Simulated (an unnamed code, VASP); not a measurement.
# One calculation of MoSe2, two programs

The input INCAR:

```
SYSTEM = MoSe2
ALGO = Normal ; DIPOL = 0.5 0.5 0.500
EDIFF = 1E-6 ; ENCUT = 400
GGA = PE ; GGA_COMPAT = .FALSE.
IDIPOL = 3 ; ISIF = 2
ISMEAR = 0 ; IVDW = 12
LASPH = .TRUE. ; LCHARG = .FALSE.
LDIPOL = .TRUE. ; LREAL = .FALSE.
LWAVE = .FALSE. ; NBANDS = 20
NELM = 120 ; NELMDL = -8
PREC = Accurate ; SIGMA = 0.02
```

KPOINTS

```
k-points
0
G
  9 9 1
  0 0 0
```

Contents of POSCAR:

```
MoSe2
1.0
    3.2380000000      0.0000000000      0.0000000000
   -1.6190000000      2.8041902575      0.0000000000
    0.0000000000      0.0000000000     32.6832869434
Se Mo
2 1
Direct
    0.3333333333      0.6666666667      0.4469645365
    0.3333333333      0.6666666667      0.5530126218
    0.0000000000      0.0000000000      0.4999876162
```

Input for the unnamed code:

```yaml
crystal:
  lattice:
    - [3.238, 0.0, 0.0]
    - [-1.619, 2.8041902575, 0.0]
    - [0.0, 0.0, 32.6832869434]
  atoms:
    - { symbol: Se, position: [0.3333333333, 0.6666666667, 0.4469645365] }
    - { symbol: Mo, position: [0.0, 0.0, 0.4999876162] }
    - { symbol: Se, position: [0.3333333333, 0.6666666667, 0.5530126218] }
  periodic: [true, true, false]
basis:
  ecutwfc: 420
kpoints:
  mp_grid: { grid: [9, 9, 1] }
hamiltonian:
  xc: pbe
  pseudopotentials: { kind: paw, paw: { folder: soft_1 } }
  dispersion: d3bj
scf:
  occupations: { method: gaussian, width: 0.02 }
output:
  forces: true
  stress: true
  eigenvalues: true
```

Alike in both runs: task single point; functional PBE; dispersion D3(BJ); k mesh 9 × 9 × 1; occupations gaussian, width 0.02 eV; no spin polarisation.

```csv
,VASP,unnamed code
version,VASP 6.6.1,unnamed code
potentials or method,"VASP PAW PBE potentials, release 64 (Se, Mo_sv), cutoff 400 eV","scalar-relativistic, plane waves, PAW"
valence electrons in the cell,26,46
```

|  | VASP | unnamed code | unnamed code less VASP |
| --- | --- | --- | --- |
| gap on the k mesh at the Fermi level (eV) | 1.44 | 1.43 | -0.003 |
| least direct gap on the mesh (eV) | 1.74 | 1.74 | -0.001 |
| rms of the force components (eV/Å) | 0.292 | 0.310 | +0.0178 |

VASP's potentials hold 26 valence electrons a cell and the unnamed code's 46, so a difference there can come from the potentials and not from the codes. The unnamed code's warnings: structure snapped to symmetry.

Cost of the runs:

|  | unnamed code | VASP |
| --- | --- | --- |
| wall time | 10 s | not given |
| run on | 2 threads | 1 core |
| processor | Arm Neoverse N1 | AMD EPYC 9R45 (Zen 5) |
| launch command | `dft run input.yaml --threads 2 --pin off --max-ram 6144MiB --backend cpu --events-out ev --progress --plain --runs-dir out` | `mpirun -np 1 vasp_std > vasp.out` |

Each run was timed once on a shared host, so it is rough. A time includes anything else that the run computed. The unnamed code was a development build. These times show the scale of the cost.
